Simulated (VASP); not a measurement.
Here is a VASP 6.6.1 calculation.

Contents of POSCAR:

```
SiO2
1.0
    0.0000000000      2.2641691167      2.2641691167
    2.2641691167      0.0000000000      2.2641691167
    2.2641691167      2.2641691167      0.0000000000
Si O
1 2
Direct
    0.0000000000      0.0000000000      0.0000000000
    0.2500000000      0.2500000000      0.2500000000
    0.7500000000      0.7500000000      0.7500000000
```

File INCAR.step1:

```
  ALGO = Normal
  EDIFF = 1E-5
  ENCUT = 520
  GGA = PE
  GGA_COMPAT = F
  ISIF = 2
  ISMEAR = 0
  LASPH = T
  LCHARG = F
  LREAL = F
  LWAVE = T
  NBANDS = 15
  NELM = 120
  PREC = Accurate
  SIGMA = 0.01
```

File INCAR.step2:

```
  AEXX = 0.05
  ALGO = Normal
  EDIFF = 1E-6
  ENCUT = 520
  GGA = PE
  GGA_COMPAT = F
  HFSCREEN = 0.2078
  ISIF = 2
  ISMEAR = 0
  ISTART = 1
  LASPH = T
  LCHARG = F
  LHFCALC = T
  LREAL = F
  LWAVE = F
  NBANDS = 15
  NELM = 120
  PREC = Accurate
  PRECFOCK = Normal
  SIGMA = 0.01
```

The input KPOINTS:

```
k-points
0
Gamma
  4 4 4
```

Potentials or basis: VASP PAW PBE potentials, release 64 (Si, O).

Run with:

```sh
$ cat potpaw_PBE.64/Si/POTCAR potpaw_PBE.64/O/POTCAR > POTCAR
$ cp INCAR.step1 INCAR
$ mpirun -np 1 vasp_std > vasp.out
$ cp INCAR.step2 INCAR
$ mpirun -np 1 vasp_std > vasp.out
```

Problem. Predict the band gap on the k mesh.

Solution. 2.35 eV.

Problem. Estimate the pressure.

Solution. 7.2 GPa.

Caveat: the k points lie up to 0.60 Å⁻¹ apart; the structure was generated, so it needn't be the stable form of SiO2; the PAW data sets were made with another functional, which shifts forces and pressure a little. A k mesh can miss the band edges.

The VASP run behind this (3 atoms in its input) took 2.6 min on one MPI rank of Intel Xeon 8259CL. The host was shared, so the time is rough.
